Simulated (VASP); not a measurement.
## Fe: single point with BLYP

Fe:

```
Fe
1.0
     2.51725    0.00000    0.00000
    -1.25863    2.18001    0.00000
     0.00000    0.00000    8.09293
Fe
4
Cartesian
  0.0000 0.0000 0.0000
  0.0000 0.0000 4.0465
  0.0000 1.4533 2.0232
  1.2586 0.7267 6.0697
```

This isn't the form of Fe at room conditions, which is bcc.

* Program: VASP 6.6.1
* Task: single point
* Functional: BLYP
* Potentials or basis: VASP PAW PBE potentials, release 64 (Fe)
* Cutoff: 520 eV
* k mesh: 16 × 16 × 5
* Occupations: fermi-dirac, width 0.1 eV
* Spin: no spin polarisation
* Dipole correction: no
* Further INCAR settings: ALGO = Normal; EDIFF = 1e-06; NBANDS = 24

- Pressure: -8.9 GPa
- Band gap on the k mesh: zero (bands 16 and 17 overlap by 1.59 eV)

Stress tensor (GPa, compression positive):
```
-8.78  0.00  0.00
 0.00 -8.78  0.00
 0.00  0.00 -9.09
```

Levels at points of the mesh, in eV from the Fermi level:
| k point | band 13 | band 14 | band 15 | band 16 | band 17 | band 18 | band 19 | band 20 |
| --- | --- | --- | --- | --- | --- | --- | --- | --- |
| (0.00, 0.00, 0.00) | -1.24 | -1.18 | -1.18 | -0.43 | -0.43 | -0.03 | -0.03 | 0.29 |
| (0.50, 0.00, 0.00) | -0.49 | 0.79 | 0.80 | 0.87 | 0.88 | 0.97 | 1.01 | 1.03 |

Wall time 2.3 min on 1 thread of Intel Xeon 8259CL, with other jobs on the host, peak memory 0.21 GiB.

Caveat: the cell stands under tension; the PAW data sets were made with another functional, which shifts forces and pressure a little; the run has no spin polarisation. Spin polarisation is off, so any magnetic state and its effect on volume and gap are missing.
